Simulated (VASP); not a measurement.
# Cr3Co in VASP: single point with LDA

Aim: the single point of Cr3Co with LDA.

Program: VASP 6.6.1. These are calculated values, not measurements. Logs are shortened: lines on timing, memory, paths and dates and some standing lists are left out, and cuts for length are marked.

## Step 1: The cell of the first run

The typed cell holds 8 atoms: a = 4.965 Å, b = 4.965 Å, c = 3.985 Å, α = 90.00°, β = 90.00°, γ = 60.00°.

## Step 2: Single point, LDA

INCAR reads:

```
SYSTEM = Cr3Co
PREC = Accurate ; ENCUT = 520
EDIFF = 1E-7 ; ISMEAR = 1
SIGMA = 0.1017 ; LREAL = .FALSE.
LASPH = .TRUE. ; NELM = 60
ALGO = Normal ; ISIF = 2
LWAVE = .FALSE. ; LCHARG = .TRUE.
GGA = CA ; LELF = .TRUE.
LVHAR = .TRUE. ; NBANDS = 55
```

KPOINTS reads:

```
Automatic mesh
0
G
  6 6 8
  0 0 0
```

POSCAR reads:

```
Cr3Co
1.0
    2.4822878000      4.2994447600      0.0000000000
   -2.4822878000      4.2994447600      0.0000000000
    0.0000000000      0.0000000000      3.9848359000
Co Cr
2 6
Direct
    0.3333000000      0.3334000000      0.2500000000
    0.6666000000      0.6667000000      0.7500000000
    0.8330000000      0.8330000000      0.2500000000
    0.1670000000      0.6660000000      0.7500000000
    0.3340000000      0.8330000000      0.2500000000
    0.1670000000      0.1670000000      0.7500000000
    0.8330000000      0.3340000000      0.2500000000
    0.6660000000      0.1670000000      0.7500000000
```

Potentials or basis: VASP PAW LDA potentials, release 64 (Co, Cr_pv).

Launch:

```bash
cat potpaw_LDA.64/Co/POTCAR potpaw_LDA.64/Cr_pv/POTCAR > POTCAR
mpirun -np 1 vasp_std > vasp.out
```

OUTCAR:

```text
SYSTEM = Cr3Co
   PREC = Accurate
   ENCUT = 520
   EDIFF = 1E-7
   ISMEAR = 1
   LREAL = .FALSE.
   LASPH = .TRUE.
   NELM = 60
   ISIF = 2
   GGA = CA

 ion  position               nearest neighbor table
   1  0.333  0.333  0.250-   4 2.45   4 2.45   6 2.45   6 2.45   8 2.45   8 2.45   5 2.48   3 2.48
                             7 2.48   7 2.48   5 2.48   3 2.48
   2  0.667  0.667  0.750-   5 2.45   5 2.45   3 2.45   3 2.45   7 2.45   7 2.45   4 2.48   6 2.48
                             8 2.48   8 2.48   4 2.48   6 2.48
   3  0.833  0.833  0.250-   2 2.45   2 2.45   8 2.46   4 2.46   4 2.46   8 2.46   5 2.48   7 2.48
                             1 2.48   1 2.48   5 2.49   7 2.49
   4  0.167  0.666  0.750-   1 2.45   1 2.45   5 2.46   5 2.46   3 2.46   3 2.46   6 2.48   8 2.48
                             2 2.48   2 2.48   6 2.49   8 2.49
   5  0.334  0.833  0.250-   2 2.45   2 2.45   4 2.46   4 2.46   6 2.46   6 2.46   3 2.48   7 2.48
                             1 2.48   1 2.48   3 2.49   7 2.49
   6  0.167  0.167  0.750-   1 2.45   1 2.45   7 2.46   5 2.46   5 2.46   7 2.46   8 2.48   4 2.48
                             2 2.48   2 2.48   4 2.49   8 2.49
   7  0.833  0.334  0.250-   2 2.45   2 2.45   8 2.46   8 2.46   6 2.46   6 2.46   3 2.48   5 2.48
                             1 2.48   1 2.48   3 2.49   5 2.49
   8  0.666  0.167  0.750-   1 2.45   1 2.45   7 2.46   7 2.46   3 2.46   3 2.46   6 2.48   4 2.48
                             2 2.48   2 2.48   6 2.49   4 2.49

  LATTYP: Found a hexagonal cell.
 ALAT       =     4.9645722843
 C/A-ratio  =     0.8026544225

  Lattice vectors:

 A1 = (   2.4822878000,  -4.2994447600,   0.0000000000)
 A2 = (   2.4822878000,   4.2994447600,   0.0000000000)
 A3 = (   0.0000000000,   0.0000000000,   3.9848359000)

Analysis of symmetry for initial positions (statically):
=====================================================================
 Subroutine PRICEL returns:
 Original cell was already a primitive cell.

 Routine SETGRP: Setting up the symmetry group for a
 hexagonal supercell.

 Subroutine GETGRP returns: Found  4 space group operations
 (whereof  2 operations were pure point group operations)
 out of a pool of 24 trial point group operations.

The static configuration has the point symmetry C_2 .
 The point group associated with its full space group is C_2v.

Analysis of symmetry for dynamics (positions and initial velocities):
=====================================================================
 Subroutine PRICEL returns:
 Original cell was already a primitive cell.

 Routine SETGRP: Setting up the symmetry group for a
 hexagonal supercell.

 Subroutine GETGRP returns: Found  4 space group operations
 (whereof  2 operations were pure point group operations)
 out of a pool of 24 trial point group operations.

The dynamic configuration has the point symmetry C_2 .
 The point group associated with its full space group is C_2v.

 Subroutine INISYM returns: Found  4 space group operations
 (whereof  2 operations are pure point group operations),
 and found     1 'primitive' translations

----------------------------------------------------------------------------------------

                                     Primitive cell

  volume of cell :      85.0560

  direct lattice vectors                    reciprocal lattice vectors
     2.482287800  4.299444760  0.000000000     0.201427087  0.116294086  0.000000000
    -2.482287800  4.299444760  0.000000000    -0.201427087  0.116294086  0.000000000
     0.000000000  0.000000000  3.984835900     0.000000000  0.000000000  0.250951363

  length of vectors
     4.964572284  4.964572284  3.984835900     0.232588017  0.232588017  0.250951363

  position of ions in fractional coordinates (direct lattice)
     0.333300000  0.333400000  0.250000000
     0.666600000  0.666700000  0.750000000
     0.833000000  0.833000000  0.250000000
     0.167000000  0.666000000  0.750000000
     0.334000000  0.833000000  0.250000000
     0.167000000  0.167000000  0.750000000
     0.833000000  0.334000000  0.250000000
     0.666000000  0.167000000  0.750000000

  ion indices of the primitive-cell ions
   primitive index   ion index
                 1           1
                 2           2
                 3           3
                 4           4
                 5           5
                 6           6
                 7           7
                 8           8

----------------------------------------------------------------------------------------

 KPOINTS: Automatic mesh

Automatic generation of k-mesh.
 Grid dimensions read from file:
 generate k-points for:    6    6    8

 Generating k-lattice:

  Cartesian coordinates                     Fractional coordinates (reciprocal lattice)
     0.033571181  0.019382348  0.000000000     0.166666667  0.000000000  0.000000000
    -0.033571181  0.019382348  0.000000000     0.000000000  0.166666667  0.000000000
     0.000000000  0.000000000  0.031368920     0.000000000  0.000000000  0.125000000

  Length of vectors
     0.038764670  0.038764670  0.031368920

  Shift w.r.t. Gamma in fractional coordinates (k-lattice)
     0.000000000  0.000000000  0.000000000

 Subroutine IBZKPT returns following result:
 ===========================================

 Found     65 irreducible k-points:

 Following reciprocal coordinates:
            Coordinates               Weight
  0.000000  0.000000  0.000000      1.000000
  0.166667  0.000000  0.000000      4.000000
  0.166667  0.166667  0.000000      2.000000
  0.333333  0.000000  0.000000      4.000000
  0.333333  0.333333  0.000000      2.000000
  0.500000  0.000000  0.000000      2.000000
[... 16 lines left out ...]
  0.500000  0.166667  0.125000      8.000000
  0.333333  0.500000  0.125000      8.000000
 [... further k-points ...]
   k-points           NKPTS =     65   k-points in BZ     NKDIM =     65   number of bands    NBANDS=     55
   number of dos      NEDOS =    301   number of ions     NIONS =      8
   total plane-waves  NPLWV =  48000
   dimension x,y,z NGX =    40 NGY =   40 NGZ =   30
   dimension x,y,z NGXF=    80 NGYF=   80 NGZF=   60
   ions per type =               2   6
   NGX,Y,Z   is equivalent  to a cutoff of  13.39, 13.39, 12.52 a.u.
   NGXF,Y,Z  is equivalent  to a cutoff of  26.79, 26.79, 25.03 a.u.
 SYSTEM =  Cr3Co
   PREC   = accura    normal or accurate (medium, high low for compatibility)
   ISTART =      0    job   : 0-new  1-cont  2-samecut
   ICHARG =      2    charge: 1-file 2-atom 10-const
   ISPIN  =      1    spin polarized calculation?
   LNONCOLLINEAR =      F non collinear calculations
   LSORBIT =      F    spin-orbit coupling
   LASPH  =      T    aspherical Exc in radial PAW
   ENCUT  =  520.0 eV  38.22 Ry    6.18 a.u.   9.23  9.23  7.41*2*pi/ulx,y,z
   NELM   =     60;   NELMIN=  2; NELMDL= -5     # of ELM steps
   EDIFF  = 0.1E-06   stopping-criterion for ELM
   LREAL  =      F    real-space projection
   EDIFFG = 0.1E-05   stopping-criterion for IOM
   NSW    =      0    number of steps for IOM
   IBRION =     -1    ionic relax: 0-MD 1-quasi-New 2-CG
   NFREE  =      0    steps in history (QN), initial steepest desc. (CG)
   ISIF   =      2    stress and relaxation
   ISYM   =      2    0-nonsym 1-usesym 2-fastsym
   POTIM  = 0.5000    time-step for ionic-motion
   TEBEG  =    0.0;   TEEND  =   0.0 temperature during run
   PSTRESS=    0.0 pullay stress
   NELECT =      90.0000    total number of electrons
   NUPDOWN=      -1.0000    fix difference up-down
   EMIN   =  10.00;   EMAX   =-10.00  energy-range for DOS
   EFERMI =   0.00;   METHOD = LEGACY
   ISMEAR =     1;   SIGMA  =   0.10  broadening in eV -4-tet -1-fermi 0-gaus
   EFERMI_NEDOS =   21; number of points for ismear=-14 and -15
   IALGO  =     38    algorithm
   IMIX   =      4    mixing-type and parameters
     AMIX     =   0.40;   BMIX     =  1.00
     AMIX_MAG =   1.60;   BMIX_MAG =  1.00
  volume/ion in A,a.u.               =      10.63        71.75
  Fermi-wavevector in a.u.,A,eV,Ry     =   1.668223  3.152484 37.864563  2.782967
  Thomas-Fermi vector in A             =   2.754108
   LORBIT       =      0    0 simple, 1 ext, 2 COOP (PROOUT), +10 PAW based schemes
   GGA     = CA    functional components
   LHFCALC =     F    Hartree Fock is set to
   AEXX    =    0.0000 exact exchange contribution
   IVDW    =     0    specifies the selected vdW correction
   LEPSILON=     F    determine dielectric tensor
   LRPA    =     F    only Hartree local field effects (RPA)
 non-spin polarized calculation
 Methfessel and Paxton  Order N= 1 SIGMA  =   0.10
  energy-cutoff  :      520.00
  volume of cell :       85.06
 maximum number of plane-waves:      2318
 NGX is ok and might be reduce to    40
   NGX = 19   NGY = 19   NGZ = 15

 number of electron      90.0000029 magnetization

 Free energy of the ion-electron system (eV)
  ---------------------------------------------------
  ext. energy  EPLUGINS =         0.00000000
  ---------------------------------------------------
  free energy    TOTEN  =       -78.39618066 eV

  energy without entropy =      -78.38955627  energy(sigma->0) =      -78.39397253

 E-fermi :  11.3223     XC(G=0): -14.3305

 val. band max:       11.3211543069   @ k =   0.1667   0.1667   0.0000
 cond. band min:      11.3323745395   @ k =   0.3333   0.3333   0.2500
 fundamental gap:      0.0112202326
 Fermi energy:        11.3223071057

 k-point     1 :       0.0000    0.0000    0.0000
  band No.  band energies     occupation
      1     -31.5858      2.00000
      2     -31.4403      2.00000
      3     -31.3681      2.00000
      4     -31.2298      2.00000
      5     -31.2298      2.00000
      6     -31.1691      2.00000
[... 47 lines left out ...]
     54      13.4710      0.00000
[... 1333 lines left out ...]
     54      13.0861     -0.00000
     55      13.2530     -0.00000

 [... further k-points ...]

------------------------ aborting loop because EDIFF is reached ----------------------------------------

  FORCE on cell =-STRESS in cart. coord.  units (eV):
  Direction    XX          YY          ZZ          XY          YZ          ZX
  --------------------------------------------------------------------------------------
  -------------------------------------------------------------------------------------
  Total        0.0112655      0.0099297     -0.1892762      0.0000000      0.0000000      0.0000000
  in kB        0.2122058      0.1870424     -3.5653462      0.0000000      0.0000000      0.0000000
  external PRESSURE =      -1.0553660 kB  Pullay stress =       0.0000000 kB

 VOLUME and BASIS-vectors are now :
 -----------------------------------------------------------------------------
  energy-cutoff  :      520.00
  volume of cell :       85.06
      direct lattice vectors                 reciprocal lattice vectors
     2.482287800  4.299444760  0.000000000     0.201427087  0.116294086  0.000000000
    -2.482287800  4.299444760  0.000000000    -0.201427087  0.116294086  0.000000000
     0.000000000  0.000000000  3.984835900     0.000000000  0.000000000  0.250951363

 POSITION                                       TOTAL-FORCE (eV/Angst)
 -----------------------------------------------------------------------------------
     -0.00025      2.86644      0.99621         0.002426     -0.001541     -0.000000
     -0.00025      5.73245      2.98863         0.002426      0.001541      0.000000
      0.00000      7.16287      0.99621        -0.001682      0.169277      0.000000
     -1.23866      3.58144      2.98863        -0.147547      0.083331      0.000000
     -1.23866      5.01745      0.99621        -0.147547     -0.083331      0.000000
      0.00000      1.43601      2.98863        -0.001682     -0.169277      0.000000
      1.23866      5.01745      0.99621         0.146803     -0.084851      0.000000
      1.23866      3.58144      2.98863         0.146803      0.084851     -0.000000
 -----------------------------------------------------------------------------------
    total drift:                                0.000005      0.000000      0.000000

  FREE ENERGIE OF THE ION-ELECTRON SYSTEM (eV)
  ---------------------------------------------------
  free  energy   TOTEN  =       -78.3961806602 eV

  energy  without entropy=      -78.3895562718  energy(sigma->0) =      -78.39397253
```

It took 6.1 min on 1 thread of Intel Xeon Platinum 8375C at 2.90GHz (Ice Lake), shared host; peak memory 0.33 GiB.

What came out:

| Quantity | Value |
| --- | --- |
| Free energy | -78.3962 eV |
| Pressure | -0.1 GPa |
| Largest force | 0.170 eV/Å |
| Band gap on the k mesh | zero (bands 45 and 46 overlap by 1.11 eV) |

Forces on the atoms (eV/Å):
```
Co   0.002 -0.002  0.000
Co   0.002  0.002  0.000
Cr  -0.002  0.169  0.000
Cr  -0.148  0.083  0.000
Cr  -0.148 -0.083  0.000
Cr  -0.002 -0.169  0.000
Cr   0.147 -0.085  0.000
Cr   0.147  0.085  0.000
```

Caveat: the run has no spin polarisation.
